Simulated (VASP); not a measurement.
# BaTiO3 (Pm-3m) in VASP: single point with revPBE

Aim: the single point of BaTiO3 with revPBE.

Everything below comes from runs of VASP 6.6.1. Logs are shortened: lines on timing, memory, paths and dates and some standing lists are left out, and cuts for length are marked.

### Step 1. The cell of the first run

The structure is cubic, space group Pm-3m (No. 221). The conventional cell has a = 4.006 Å, b = 4.006 Å, c = 4.006 Å, α = 90.00°, β = 90.00°, γ = 90.00°. Ba (site symmetry m-3m) has 12 O at 2.83 Å and 8 Ti at 3.47 Å within 3.7 Å. Within 2.7 Å of Ti (site symmetry m-3m) lie 6 O at 2.00 Å. O (site symmetry 4/mmm) has 2 Ti at 2.00 Å within 2.7 Å.

### Step 2. Single point, revPBE

POSCAR

```
BaTiO3
1.0
    4.0060000000      0.0000000000      0.0000000000
    0.0000000000      4.0060000000      0.0000000000
    0.0000000000      0.0000000000      4.0060000000
Ba Ti O
1 1 3
Direct
    0.5000000000      0.5000000000      0.5000000000
    0.0000000000      0.0000000000      0.0000000000
    0.5000000000      0.0000000000      0.0000000000
    0.0000000000      0.5000000000      0.0000000000
    0.0000000000      0.0000000000      0.5000000000
```

INCAR.step1

```
ALGO = Normal
EDIFF = 1E-6
ENCUT = 520
GGA = RE
GGA_COMPAT = F
ISIF = 2
ISMEAR = 0
LASPH = T
LCHARG = T
LMAXMIX = 4
LORBIT = 11
LREAL = F
LWAVE = F
NBANDS = 28
NEDOS = 2001
NELM = 120
PREC = Accurate
SIGMA = 0.01
```

KPOINTS.step1

```
k-points
0
Gamma
  7 7 7
```

INCAR.step2

```
ALGO = Normal
EDIFF = 1E-6
ENCUT = 520
GGA = RE
GGA_COMPAT = F
ICHARG = 11
ISIF = 2
ISMEAR = -5
LASPH = T
LCHARG = F
LMAXMIX = 4
LORBIT = 10
LREAL = F
LWAVE = F
NBANDS = 28
NEDOS = 2001
NELM = 120
PREC = Accurate
SIGMA = 0.01
```

KPOINTS.step2

```
k-points
0
Gamma
  11 11 11
```

Potentials or basis: VASP PAW PBE potentials, release 64 (Ba_sv, Ti_sv, O).

The run is started by

```
cat potpaw_PBE.64/Ba_sv/POTCAR potpaw_PBE.64/Ti_sv/POTCAR potpaw_PBE.64/O/POTCAR > POTCAR
cp INCAR.step1 INCAR
cp KPOINTS.step1 KPOINTS
mpirun -np 1 vasp_std > vasp.out
cp INCAR.step2 INCAR
cp KPOINTS.step2 KPOINTS
mpirun -np 1 vasp_std > vasp.out
```

OUTCAR:

```text
EDIFF = 1E-6
   ENCUT = 520
   GGA = RE
   ICHARG = 11
   ISIF = 2
   ISMEAR = -5
   LASPH = T
   LORBIT = 10
   LREAL = F
   NELM = 120
   PREC = Accurate

 ion  position               nearest neighbor table
   1  0.500  0.500  0.500-   3 2.83   4 2.83   5 2.83   3 2.83   4 2.83   3 2.83   5 2.83   3 2.83
                             4 2.83   5 2.83   4 2.83   5 2.83   2 3.47   2 3.47   2 3.47   2 3.47
   2  0.000  0.000  0.000-   3 2.00   4 2.00   5 2.00   5 2.00   4 2.00   3 2.00   1 3.47   1 3.47
                             1 3.47   1 3.47   1 3.47   1 3.47   1 3.47   1 3.47
   3  0.500  0.000  0.000-   2 2.00   2 2.00   1 2.83   1 2.83   1 2.83   1 2.83
   4  0.000  0.500  0.000-   2 2.00   2 2.00   1 2.83   1 2.83   1 2.83   1 2.83
   5  0.000  0.000  0.500-   2 2.00   2 2.00   1 2.83   1 2.83   1 2.83   1 2.83

  LATTYP: Found a simple cubic cell.
 ALAT       =     4.0060000000

  Lattice vectors:

 A1 = (   4.0060000000,   0.0000000000,   0.0000000000)
 A2 = (   0.0000000000,   4.0060000000,   0.0000000000)
 A3 = (   0.0000000000,   0.0000000000,   4.0060000000)

Analysis of symmetry for initial positions (statically):
=====================================================================
 Subroutine PRICEL returns:
 Original cell was already a primitive cell.

 Routine SETGRP: Setting up the symmetry group for a
 simple cubic supercell.

 Subroutine GETGRP returns: Found 48 space group operations
 (whereof 48 operations were pure point group operations)
 out of a pool of 48 trial point group operations.

The static configuration has the point symmetry O_h .

Analysis of symmetry for dynamics (positions and initial velocities):
=====================================================================
 Subroutine PRICEL returns:
 Original cell was already a primitive cell.

 Routine SETGRP: Setting up the symmetry group for a
 simple cubic supercell.

 Subroutine GETGRP returns: Found 48 space group operations
 (whereof 48 operations were pure point group operations)
 out of a pool of 48 trial point group operations.

The dynamic configuration has the point symmetry O_h .

 Subroutine INISYM returns: Found 48 space group operations
 (whereof 48 operations are pure point group operations),
 and found     1 'primitive' translations

----------------------------------------------------------------------------------------

                                     Primitive cell

  volume of cell :      64.2884

  direct lattice vectors                    reciprocal lattice vectors
     4.006000000  0.000000000  0.000000000     0.249625562  0.000000000  0.000000000
     0.000000000  4.006000000  0.000000000     0.000000000  0.249625562  0.000000000
     0.000000000  0.000000000  4.006000000     0.000000000  0.000000000  0.249625562

  length of vectors
     4.006000000  4.006000000  4.006000000     0.249625562  0.249625562  0.249625562

  position of ions in fractional coordinates (direct lattice)
     0.500000000  0.500000000  0.500000000
     0.000000000  0.000000000  0.000000000
     0.500000000  0.000000000  0.000000000
     0.000000000  0.500000000  0.000000000
     0.000000000  0.000000000  0.500000000

  ion indices of the primitive-cell ions
   primitive index   ion index
                 1           1
                 2           2
                 3           3
                 4           4
                 5           5

----------------------------------------------------------------------------------------

 KPOINTS: k-points

Automatic generation of k-mesh.
 Grid dimensions read from file:
 generate k-points for:   11   11   11

 Generating k-lattice:

  Cartesian coordinates                     Fractional coordinates (reciprocal lattice)
     0.022693233  0.000000000  0.000000000     0.090909091  0.000000000  0.000000000
     0.000000000  0.022693233  0.000000000     0.000000000  0.090909091  0.000000000
     0.000000000  0.000000000  0.022693233     0.000000000  0.000000000  0.090909091

  Length of vectors
     0.022693233  0.022693233  0.022693233

  Shift w.r.t. Gamma in fractional coordinates (k-lattice)
     0.000000000  0.000000000  0.000000000

 TETIRR: Found    651 inequivalent tetrahedra from     7986

 Subroutine IBZKPT returns following result:
 ===========================================

 Found     56 irreducible k-points:

 Following reciprocal coordinates:
            Coordinates               Weight
  0.000000  0.000000  0.000000      1.000000
  0.090909  0.000000  0.000000      6.000000
  0.181818  0.000000  0.000000      6.000000
  0.272727  0.000000  0.000000      6.000000
  0.363636  0.000000  0.000000      6.000000
  0.454545  0.000000  0.000000      6.000000
[... 16 lines left out ...]
  0.181818  0.090909  0.090909     24.000000
  0.272727  0.090909  0.090909     24.000000
 [... further k-points ...]
   k-points           NKPTS =     56   k-points in BZ     NKDIM =     56   number of bands    NBANDS=     28
   number of dos      NEDOS =   2001   number of ions     NIONS =      5
   total plane-waves  NPLWV =  27000
   dimension x,y,z NGX =    30 NGY =   30 NGZ =   30
   dimension x,y,z NGXF=    60 NGYF=   60 NGZF=   60
   ions per type =               1   1   3
   NGX,Y,Z   is equivalent  to a cutoff of  12.45, 12.45, 12.45 a.u.
   NGXF,Y,Z  is equivalent  to a cutoff of  24.90, 24.90, 24.90 a.u.
 SYSTEM =  unknown system
   PREC   = accura    normal or accurate (medium, high low for compatibility)
   ISTART =      0    job   : 0-new  1-cont  2-samecut
   ICHARG =     11    charge: 1-file 2-atom 10-const
   ISPIN  =      1    spin polarized calculation?
   LNONCOLLINEAR =      F non collinear calculations
   LSORBIT =      F    spin-orbit coupling
   LASPH  =      T    aspherical Exc in radial PAW
   ENCUT  =  520.0 eV  38.22 Ry    6.18 a.u.   7.45  7.45  7.45*2*pi/ulx,y,z
   NELM   =    120;   NELMIN=  2; NELMDL=  0     # of ELM steps
   EDIFF  = 0.1E-05   stopping-criterion for ELM
   LREAL  =      F    real-space projection
   EDIFFG = 0.1E-04   stopping-criterion for IOM
   NSW    =      0    number of steps for IOM
   IBRION =     -1    ionic relax: 0-MD 1-quasi-New 2-CG
   NFREE  =      0    steps in history (QN), initial steepest desc. (CG)
   ISIF   =      2    stress and relaxation
   ISYM   =      2    0-nonsym 1-usesym 2-fastsym
   POTIM  = 0.5000    time-step for ionic-motion
   TEBEG  =    0.0;   TEEND  =   0.0 temperature during run
   PSTRESS=    0.0 pullay stress
   NELECT =      40.0000    total number of electrons
   NUPDOWN=      -1.0000    fix difference up-down
   EMIN   =  10.00;   EMAX   =-10.00  energy-range for DOS
   EFERMI =   0.00;   METHOD = LEGACY
   ISMEAR =    -5;   SIGMA  =   0.01  broadening in eV -4-tet -1-fermi 0-gaus
   EFERMI_NEDOS =   21; number of points for ismear=-14 and -15
   IALGO  =     38    algorithm
   IMIX   =      4    mixing-type and parameters
     AMIX     =   0.40;   BMIX     =  1.00
     AMIX_MAG =   1.60;   BMIX_MAG =  1.00
  volume/ion in A,a.u.               =      12.86        86.77
  Fermi-wavevector in a.u.,A,eV,Ry     =   1.397603  2.641087 26.576187  1.953295
  Thomas-Fermi vector in A             =   2.520843
   LORBIT       =     10    0 simple, 1 ext, 2 COOP (PROOUT), +10 PAW based schemes
   GGA     = RE    functional components
   LHFCALC =     F    Hartree Fock is set to
   AEXX    =    0.0000 exact exchange contribution
   IVDW    =     0    specifies the selected vdW correction
   LEPSILON=     F    determine dielectric tensor
   LRPA    =     F    only Hartree local field effects (RPA)
 non-spin polarized calculation
 Fermi weights with tetrahedron method with Bloechl corrections
  energy-cutoff  :      520.00
  volume of cell :       64.29
 maximum number of plane-waves:      1759
 NGX is ok and might be reduce to    30

 number of electron      39.9999976 magnetization

 Free energy of the ion-electron system (eV)
  ---------------------------------------------------
  ext. energy  EPLUGINS =         0.00000000
  ---------------------------------------------------
  free energy    TOTEN  =       -38.15782414 eV

  energy without entropy =      -38.15782414  energy(sigma->0) =      -38.15782414

 E-fermi :   3.8989     XC(G=0): -11.0957

 val. band max:        3.8950410312   @ k =   0.4545   0.4545   0.4545
 cond. band min:       5.6857807307   @ k =   0.0000   0.0000   0.0000
 fundamental gap:      1.7907396995
 Fermi energy:         3.8989419381

 k-point     1 :       0.0000    0.0000    0.0000
  band No.  band energies     occupation
      1     -52.8426      2.00000
      2     -28.9979      2.00000
      3     -28.9979      2.00000
      4     -28.9979      2.00000
      5     -20.9413      2.00000
      6     -13.0364      2.00000
[... 20 lines left out ...]
     27       9.0441      0.00000
     28      11.3892      0.00000

 k-point     2 :       0.0909    0.0000    0.0000
  band No.  band energies     occupation
      1     -52.8425      2.00000
      2     -29.0021      2.00000
      3     -28.9978      2.00000
      4     -28.9978      2.00000
      5     -20.9323      2.00000
      6     -13.0387      2.00000
[... 20 lines left out ...]
     27       9.2078      0.00000
     28      11.5814      0.00000

 k-point     3 :       0.1818    0.0000    0.0000
  band No.  band energies     occupation
      1     -52.8423      2.00000
      2     -29.0131      2.00000
      3     -28.9974      2.00000
      4     -28.9974      2.00000
      5     -20.9079      2.00000
      6     -13.0619      2.00000
[... 616 lines left out ...]
      3     -29.0014      2.00000
      4     -29.0012      2.00000
      5     -20.8918      2.00000
      6     -13.0347      2.00000
[... 20 lines left out ...]
     27       9.9478      0.00000
     28      12.1100      0.00000

 k-point    24 :       0.2727    0.0909    0.0909
  band No.  band energies     occupation
      1     -52.8419      2.00000
      2     -29.0270      2.00000
      3     -29.0008      2.00000
      4     -29.0007      2.00000
      5     -20.8612      2.00000
      6     -13.0723      2.00000
[... 20 lines left out ...]
     27      10.5959      0.00000
     28      12.3984      0.00000

 [... further k-points ...]

------------------------ aborting loop because EDIFF is reached ----------------------------------------

  FORCE on cell =-STRESS in cart. coord.  units (eV):
  Direction    XX          YY          ZZ          XY          YZ          ZX
  --------------------------------------------------------------------------------------
  -------------------------------------------------------------------------------------
  Total        2.6159097      2.6159097      2.6159097      0.0000000     -0.0000000      0.0000000
  in kB       65.1929304     65.1929304     65.1929304      0.0000000     -0.0000000      0.0000000
  external PRESSURE =      65.1929304 kB  Pullay stress =       0.0000000 kB

 VOLUME and BASIS-vectors are now :
 -----------------------------------------------------------------------------
  energy-cutoff  :      520.00
  volume of cell :       64.29
      direct lattice vectors                 reciprocal lattice vectors
     4.006000000  0.000000000  0.000000000     0.249625562  0.000000000  0.000000000
     0.000000000  4.006000000  0.000000000     0.000000000  0.249625562  0.000000000
     0.000000000  0.000000000  4.006000000     0.000000000  0.000000000  0.249625562

 POSITION                                       TOTAL-FORCE (eV/Angst)
 -----------------------------------------------------------------------------------
      2.00300      2.00300      2.00300         0.000000      0.000000      0.000000
      0.00000      0.00000      0.00000         0.000000      0.000000      0.000000
      2.00300      0.00000      0.00000         0.000000      0.000000      0.000000
      0.00000      2.00300      0.00000         0.000000      0.000000      0.000000
      0.00000      0.00000      2.00300         0.000000      0.000000      0.000000
 -----------------------------------------------------------------------------------
    total drift:                                0.000000     -0.000000      0.000000

  FREE ENERGIE OF THE ION-ELECTRON SYSTEM (eV)
  ---------------------------------------------------
  free  energy   TOTEN  =       -38.1578241448 eV

  energy  without entropy=      -38.1578241448  energy(sigma->0) =      -38.15782414

 total charge

# of ion       s       p       d       tot
------------------------------------------
    1        2.010   5.664   0.326   8.000
    2        2.208   6.266   1.690  10.163
    3        1.568   3.474   0.000   5.041
    4        1.568   3.474   0.000   5.041
    5        1.568   3.474   0.000   5.041
--------------------------------------------------
tot          8.920  22.351   2.016  33.287
```

It took 2.8 min on 1 thread of Intel Xeon 8481C, shared host; peak memory 0.23 GiB.

What came out:

```
Valence electrons inside the program's atomic spheres : Ba 8.00; Ti 10.16; O 5.04
```

Levels at points of the mesh, in eV from the valence-band top:
```
           k point  band 16  band 17  band 18  band 19  band 20  band 21  band 22  band 23  band 24  band 25
(0.00, 0.00, 0.00)    -1.06    -1.06    -0.12    -0.12    -0.12     1.79     1.79     1.79     3.90     3.90
```

Caveat: the PAW data sets were made with another functional, which shifts forces and pressure a little; spin-orbit coupling is left out, which moves the levels of the heavy elements.
